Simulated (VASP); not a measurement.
# BaS (Fm-3m) in VASP: relaxation of cell and atoms with PBE

Aim: the relaxation of cell and atoms of BaS with PBE.

Everything below comes from runs of VASP 6.6.1. Logs are shortened: lines on timing, memory, paths and dates and some standing lists are left out, and cuts for length are marked.

**1. The cell of the first run**

Symmetry: Fm-3m, No. 225, cubic system. The conventional cell has a = 6.429 Å, b = 6.429 Å, c = 6.429 Å, α = 90.00°, β = 90.00°, γ = 90.00°. Within 4.2 Å of Ba (site symmetry m-3m) lie 6 S at 3.21 Å. Within 4.2 Å of S (site symmetry m-3m) lie 6 Ba at 3.21 Å.

**2. Relaxation of cell and atoms, PBE, non-collinear spin, zero start, spin-orbit coupling**

INCAR

```
SYSTEM = BaS
PREC = Accurate
ENCUT = 600
EDIFF = 1E-6
ISMEAR = -1
SIGMA = 0.02
LREAL = .FALSE.
LASPH = .TRUE.
NELM = 150
ALGO = Normal
ISIF = 3
LWAVE = .FALSE.
LCHARG = .FALSE.
LNONCOLLINEAR = .TRUE.
MAGMOM = 0 0 0 0 0 0
LORBIT = 11
LSORBIT = .TRUE.
GGA_COMPAT = .FALSE.
LORBMOM = .TRUE.
GGA = PE
IBRION = 2
NSW = 30
EDIFFG = -0.005
```

KPOINTS

```
regular mesh
0
G
  8 8 8
  0 0 0
```

POSCAR

```
BaS
1.0
    0.0000000000      3.2143926808      3.2143926808
    3.2143926808      0.0000000000      3.2143926808
    3.2143926808      3.2143926808      0.0000000000
Ba S
1 1
Direct
    0.0000000000      0.0000000000      0.0000000000
    0.5000000000      0.5000000000      0.5000000000
```

Potentials or basis: VASP PAW PBE potentials, release 64 (Ba_sv, S).

On the command line:

```sh
cat potpaw_PBE.64/Ba_sv/POTCAR potpaw_PBE.64/S/POTCAR > POTCAR
mpirun -np 1 vasp_ncl > vasp.out
```

OUTCAR:

```text
SYSTEM = BaS
   PREC = Accurate
   ENCUT = 600
   EDIFF = 1E-6
   ISMEAR = -1
   LREAL = .FALSE.
   LASPH = .TRUE.
   NELM = 150
   ISIF = 3
   LNONCOLLINEAR = .TRUE.
   LORBIT = 11
   LSORBIT = .TRUE.
   GGA = PE
   IBRION = 2
   NSW = 30
   EDIFFG = -0.005

 ion  position               nearest neighbor table
   1  0.000  0.000  0.000-   2 3.21   2 3.21   2 3.21   2 3.21   2 3.21   2 3.21
   2  0.500  0.500  0.500-   1 3.21   1 3.21   1 3.21   1 3.21   1 3.21   1 3.21

  LATTYP: Found a face centered cubic cell.
 ALAT       =     6.4287853616

  Lattice vectors:

 A1 = (   0.0000000000,   3.2143926808,   3.2143926808)
 A2 = (   3.2143926808,   0.0000000000,   3.2143926808)
 A3 = (   3.2143926808,   3.2143926808,   0.0000000000)

Analysis of symmetry for initial positions (statically):
=====================================================================
 Subroutine PRICEL returns:
 Original cell was already a primitive cell.

 Routine SETGRP: Setting up the symmetry group for a
 face centered cubic supercell.

 Subroutine GETGRP returns: Found 48 space group operations
 (whereof 48 operations were pure point group operations)
 out of a pool of 48 trial point group operations.

The static configuration has the point symmetry O_h .

Analysis of symmetry for dynamics (positions and initial velocities):
=====================================================================
 Subroutine PRICEL returns:
 Original cell was already a primitive cell.

 Routine SETGRP: Setting up the symmetry group for a
 face centered cubic supercell.

 Subroutine GETGRP returns: Found 48 space group operations
 (whereof 48 operations were pure point group operations)
 out of a pool of 48 trial point group operations.

The dynamic configuration has the point symmetry O_h .

Analysis of structural, dynamic, and magnetic symmetry:
=====================================================================
 Subroutine PRICEL returns:
 Original cell was already a primitive cell.

 Routine SETGRP: Setting up the symmetry group for a
 face centered cubic supercell.

 Subroutine GETGRP returns: Found 48 space group operations
 (whereof 48 operations were pure point group operations)
 out of a pool of 48 trial point group operations.

The overall configuration has the point symmetry O_h .

 Subroutine INISYM returns: Found 48 space group operations
 (whereof 48 operations are pure point group operations),
 and found     1 'primitive' translations

----------------------------------------------------------------------------------------

                                     Primitive cell

  volume of cell :      66.4243

  direct lattice vectors                    reciprocal lattice vectors
     0.000000000  3.214392681  3.214392681    -0.155550379  0.155550379  0.155550379
     3.214392681  0.000000000  3.214392681     0.155550379 -0.155550379  0.155550379
     3.214392681  3.214392681  0.000000000     0.155550379  0.155550379 -0.155550379

  length of vectors
     4.545837724  4.545837724  4.545837724     0.269421160  0.269421160  0.269421160

  position of ions in fractional coordinates (direct lattice)
     0.000000000  0.000000000  0.000000000
     0.500000000  0.500000000  0.500000000

  ion indices of the primitive-cell ions
   primitive index   ion index
                 1           1
                 2           2

----------------------------------------------------------------------------------------

 KPOINTS: regular mesh

Automatic generation of k-mesh.
 Grid dimensions read from file:
 generate k-points for:    8    8    8

 Generating k-lattice:

  Cartesian coordinates                     Fractional coordinates (reciprocal lattice)
    -0.019443797  0.019443797  0.019443797     0.125000000  0.000000000  0.000000000
     0.019443797 -0.019443797  0.019443797     0.000000000  0.125000000  0.000000000
[... 107 lines left out ...]
  free energy    TOTEN  =       -10.38839048 eV

  energy without entropy =      -10.38839048  energy(sigma->0) =      -10.38839048

------------------------ aborting loop because EDIFF is reached ----------------------------------------

  FORCE on cell =-STRESS in cart. coord.  units (eV):
  Direction    XX          YY          ZZ          XY          YZ          ZX
  --------------------------------------------------------------------------------------
  -------------------------------------------------------------------------------------
  Total        0.2249172      0.2249172      0.2249172      0.0000000     -0.0000000      0.0000000
  in kB        5.4250846      5.4250846      5.4250846      0.0000000     -0.0000000      0.0000000
  external PRESSURE =       5.4250846 kB  Pullay stress =       0.0000000 kB
[... 63 lines left out ...]
 number of electron      16.0000001 magnetization      -0.0000000     -0.0000000     -0.0000000

 number of electron      16.0000001 magnetization       0.0000000      0.0000000      0.0000000

 Free energy of the ion-electron system (eV)
  ---------------------------------------------------
  ext. energy  EPLUGINS =         0.00000000
  ---------------------------------------------------
  free energy    TOTEN  =       -10.38980909 eV

  energy without entropy =      -10.38980909  energy(sigma->0) =      -10.38980909

 E-fermi :   1.7620     XC(G=0):  -8.4948

 val. band max:        1.3367625008   @ k =   0.0000   0.0000   0.0000
 cond. band min:       3.4462526947   @ k =   0.5000   0.5000   0.0000
 fundamental gap:      2.1094901940
 Fermi energy:         1.7619839722

 k-point     1 :       0.0000    0.0000    0.0000
  band No.  band energies     occupation
      1     -24.8889      1.00000
      2     -24.8889      1.00000
      3     -11.2940      1.00000
      4     -11.2940      1.00000
      5      -9.3244      1.00000
      6      -9.3244      1.00000
[... 637 lines left out ...]
     23       8.0086      0.00000
     24       8.0086      0.00000

 [... further k-points ...]

------------------------ aborting loop because EDIFF is reached ----------------------------------------

  FORCE on cell =-STRESS in cart. coord.  units (eV):
  Direction    XX          YY          ZZ          XY          YZ          ZX
  --------------------------------------------------------------------------------------
  -------------------------------------------------------------------------------------
  Total       -0.0008685     -0.0008685     -0.0008685      0.0000000      0.0000000      0.0000000
  in kB       -0.0206825     -0.0206825     -0.0206825      0.0000000      0.0000000      0.0000000
  external PRESSURE =      -0.0206825 kB  Pullay stress =       0.0000000 kB
[... 17 lines left out ...]
  FREE ENERGIE OF THE ION-ELECTRON SYSTEM (eV)
  ---------------------------------------------------
  free  energy   TOTEN  =       -10.3898090861 eV

  energy  without entropy=      -10.3898090861  energy(sigma->0) =      -10.38980909

 reached required accuracy - stopping structural energy minimisation

 orbital moment (x)

 # of ion     p       d       tot
 ----------------------------------------
  1         0.000   0.000   0.000
  2         0.000   0.000   0.000
 ----------------------------------------
            0.000   0.000   0.000

 orbital moment (y)

 # of ion     p       d       tot
 ----------------------------------------
  1         0.000   0.000   0.000
  2         0.000   0.000   0.000
 ----------------------------------------
            0.000   0.000   0.000

 orbital moment (z)

 # of ion     p       d       tot
 ----------------------------------------
  1         0.000   0.000   0.000
  2         0.000   0.000   0.000
 ----------------------------------------
            0.000   0.000   0.000

 Spin-Orbit-Coupling matrix elements

 Ion:    1  E_soc:     -0.3886763
 l=   1
     0.0000000    -0.0645825    -0.0645825
    -0.0645825     0.0000000    -0.0645825
    -0.0645825    -0.0645825     0.0000000
 l=   2
     0.0000000    -0.0000130     0.0000000    -0.0000130    -0.0001839
    -0.0000130     0.0000000    -0.0001379    -0.0000130    -0.0000460
     0.0000000    -0.0001379     0.0000000    -0.0001379     0.0000000
    -0.0000130    -0.0000130    -0.0001379     0.0000000    -0.0000460
    -0.0001839    -0.0000460     0.0000000    -0.0000460     0.0000000
 l=   3
     0.0000000     0.0000000     0.0000000     0.0000000     0.0000000     0.0000000     0.0000000
     0.0000000     0.0000000     0.0000000     0.0000000     0.0000000     0.0000000     0.0000000
     0.0000000     0.0000000     0.0000000     0.0000000     0.0000000     0.0000000     0.0000000
     0.0000000     0.0000000     0.0000000     0.0000000     0.0000000     0.0000000     0.0000000
     0.0000000     0.0000000     0.0000000     0.0000000     0.0000000     0.0000000     0.0000000
     0.0000000     0.0000000     0.0000000     0.0000000     0.0000000     0.0000000     0.0000000
     0.0000000     0.0000000     0.0000000     0.0000000     0.0000000     0.0000000     0.0000000

 Ion:    2  E_soc:     -0.0023750
 l=   1
     0.0000000    -0.0003958    -0.0003958
    -0.0003958     0.0000000    -0.0003958
    -0.0003958    -0.0003958     0.0000000
 l=   2
     0.0000000     0.0000000     0.0000000     0.0000000     0.0000000
     0.0000000     0.0000000     0.0000000     0.0000000     0.0000000
     0.0000000     0.0000000     0.0000000     0.0000000     0.0000000
     0.0000000     0.0000000     0.0000000     0.0000000     0.0000000
     0.0000000     0.0000000     0.0000000     0.0000000     0.0000000
 l=   3
     0.0000000     0.0000000     0.0000000     0.0000000     0.0000000     0.0000000     0.0000000
     0.0000000     0.0000000     0.0000000     0.0000000     0.0000000     0.0000000     0.0000000
     0.0000000     0.0000000     0.0000000     0.0000000     0.0000000     0.0000000     0.0000000
     0.0000000     0.0000000     0.0000000     0.0000000     0.0000000     0.0000000     0.0000000
     0.0000000     0.0000000     0.0000000     0.0000000     0.0000000     0.0000000     0.0000000
     0.0000000     0.0000000     0.0000000     0.0000000     0.0000000     0.0000000     0.0000000
     0.0000000     0.0000000     0.0000000     0.0000000     0.0000000     0.0000000     0.0000000

 total charge

# of ion       s       p       d       tot
------------------------------------------
    1        2.009   5.616   0.262   7.887
    2        1.320   2.419   0.000   3.739
--------------------------------------------------
tot          3.329   8.035   0.262  11.626

 magnetization (x)

# of ion       s       p       d       tot
------------------------------------------
    1        0.000   0.000   0.000   0.000
    2        0.000   0.000   0.000   0.000
--------------------------------------------------
tot          0.000   0.000   0.000   0.000

 magnetization (y)

# of ion       s       p       d       tot
------------------------------------------
    1        0.000   0.000   0.000   0.000
    2       -0.000  -0.000   0.000  -0.000
--------------------------------------------------
tot         -0.000  -0.000   0.000  -0.000

 magnetization (z)

# of ion       s       p       d       tot
------------------------------------------
    1        0.000   0.000   0.000   0.000
    2       -0.000   0.000   0.000  -0.000
--------------------------------------------------
tot         -0.000   0.000   0.000  -0.000
```

It took 3.4 min on 1 thread of Intel Xeon Platinum 8259CL at 2.50GHz (Skylake/Cascade Lake), shared host; peak memory 0.44 GiB.

What came out:

```yaml
Free_energy: -10.3898 eV
Relaxed_volume: 33.64 Å³/atom
Relaxed_cell: a = 4.565 Å, b = 4.565 Å, c = 4.565 Å, α = 60.00°, β = 60.00°, γ = 60.00°
Space_group_after_relaxing_to_0.1_Å: Fm-3m (No. 225)
Energy_gained_by_relaxing: 0.7 meV/atom
Ionic_steps: 3
Pressure_after_relaxing: 0.0 GPa
Net_moment: 0.00 μB per cell
Valence_electrons_inside_the_program's_atomic_spheres: Ba 7.89; S 3.74
```

The path:
```tsv
step	energy change (eV)	largest force (eV/Å)	pressure (GPa)	volume (Å³)
1	0.0000	0.0000	0.54	66.42
2	-0.0013	0.0000	-0.14	67.51
3	-0.0014	0.0000	0.00	67.28
```

Final structure:
```
CELL_PARAMETERS angstrom
0.00000 3.22807 3.22807
3.22807 0.00000 3.22807
3.22807 3.22807 0.00000
ATOMIC_POSITIONS crystal
Ba 0.00000 0.00000 0.00000
S 0.50000 0.50000 0.50000
```

Moments on the atoms (μB; x, y, z):
```
Ba  0.00 0.00 0.00
S   0.00 0.00 0.00
```
